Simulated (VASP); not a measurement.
# TiAl2: single point with PBEsol

TiAl2:

```xyz
6
Lattice="1.9868 -5.9692 0.0021 2.0411 5.9870 0.0551 0.0583 0.0176 4.1239" Properties=species:S:1:pos:R:3 pbc="T T T"
Ti    2.0270   -1.7592    0.0320
Ti    2.0157    1.7806    0.0652
Al    0.0397    0.0047    0.0774
Al    2.0096   -3.8601    2.1060
Al    2.0332    4.0241    2.1326
Al    2.0135    0.0118    2.0348
```

```yaml
Program: VASP 6.6.1
Task: single point
Functional: PBEsol
Potentials_or_basis: VASP PAW PBE potentials, release 64 (Ti_sv, Al)
Cutoff: 520 eV
k_mesh: 2 × 2 × 2
Occupations: gaussian, width 0.1 eV
Spin: no spin polarisation
```

```json
{"Pressure": "-4.8 GPa", "Largest force": "0.922 eV/Å", "Band gap on the k mesh": "zero (bands 18 and 19 overlap by 0.77 eV)"}
```

Forces on the atoms (eV/Å):
```
Ti  -0.125 -0.507 -0.004
Ti   0.064  0.805 -0.281
Al  -0.325  0.106 -0.459
Al   0.041  0.276 -0.042
Al   0.196 -0.901 -0.006
Al   0.148  0.221  0.793
```

Stress tensor (GPa, compression positive):
```
-5.32 -0.60 -1.22
-0.60 -0.02 -1.01
-1.22 -1.01 -8.99
```

Levels at points of the mesh, in eV from the Fermi level:
| k point | band 16 | band 17 | band 18 | band 19 | band 20 | band 21 |
| --- | --- | --- | --- | --- | --- | --- |
| (0.00, 0.00, 0.00) | -0.81 | -0.69 | -0.46 | 0.34 | 0.57 | 0.71 |
| (0.50, 0.00, 0.00) | -1.31 | -0.94 | -0.56 | 0.69 | 0.90 | 1.11 |
| (0.00, 0.50, 0.00) | -1.29 | -0.95 | -0.60 | 0.74 | 0.92 | 1.17 |
| (0.50, 0.50, 0.00) | -1.16 | -0.69 | -0.55 | 0.13 | 0.94 | 1.11 |
| (0.00, 0.00, 0.50) | -1.14 | -0.58 | 0.07 | 0.18 | 0.76 | 1.05 |
| (0.50, 0.00, 0.50) | -1.72 | -1.19 | -1.06 | -0.39 | 0.92 | 1.03 |
| (0.00, 0.50, 0.50) | -1.73 | -1.25 | -1.15 | -0.40 | 0.91 | 1.03 |
| (0.50, 0.50, 0.50) | -1.04 | -0.06 | 0.37 | 0.68 | 1.04 | 1.08 |

Run time: 22 s on 1 thread of AMD EPYC 9R45 96-Core Processor (Zen 5), on a shared host, peak memory 0.21 GiB.

Caveat: the k points lie up to 0.82 Å⁻¹ apart, too coarse for converged energies and pressures of a metal; the PAW data sets were made with another functional, which shifts forces and pressure a little.
